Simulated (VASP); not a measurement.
A run of VASP 6.6.1 is set up as follows.

POSCAR

```
CuI
1.0
    0.0000000000      3.0117341508      3.0117341508
    3.0117341508      0.0000000000      3.0117341508
    3.0117341508      3.0117341508      0.0000000000
Cu I
1 1
Direct
    0.2500000000      0.2500000000      0.2500000000
    0.0000000000      0.0000000000      0.0000000000
```

File INCAR.step1:

```
SYSTEM = CuI
PREC = Accurate ; ENCUT = 660
ISMEAR = 0 ; SIGMA = 0.02
LREAL = .False. ; LASPH = .True.
NELM = 120 ; NBANDS = 16
GGA = PE ; ALGO = Normal
EDIFF = 1E-5 ; LWAVE = .True.
LCHARG = .False. ; GGA_COMPAT = .False.
```

The input INCAR.step2:

```
SYSTEM = CuI
PREC = Accurate ; ENCUT = 660
EDIFF = 1E-6 ; ISMEAR = 0
SIGMA = 0.02 ; LREAL = .False.
LASPH = .True. ; NELM = 120
ALGO = Normal ; ISIF = 2
LWAVE = .False. ; LCHARG = .True.
METAGGA = R2SCAN ; LMIXTAU = .True.
LELF = .True. ; LVHAR = .True.
NBANDS = 16 ; ISTART = 1
GGA_COMPAT = .False.
```

Contents of KPOINTS:

```
Automatic mesh
0
Gamma
  8 8 8
  0 0 0
```

Potentials or basis: VASP PAW PBE potentials, release 64 (Cu, I).

Run with:

```sh
$ cat potpaw_PBE.64/Cu/POTCAR potpaw_PBE.64/I/POTCAR > POTCAR
$ cp INCAR.step1 INCAR
$ mpirun -np 1 vasp_std > vasp.out
$ cp INCAR.step2 INCAR
$ mpirun -np 1 vasp_std > vasp.out
```

**Question.** What does it give for the band gap on the k mesh?

**Answer.** 1.67 eV.

**Question.** Predict the pressure.

**Answer.** -0.1 GPa.

Caveat: the PAW data sets were made with another functional, which shifts forces and pressure a little; spin-orbit coupling is left out, which moves the levels of the heavy elements. r2SCAN opens gaps a little over a GGA but as a rule still falls short of measured ones.

The r2SCAN single point behind this (2 atoms in its input) took 2.6 min of wall time on one MPI rank of Intel Xeon 8481C. The host was shared with other jobs, which can slow a run.
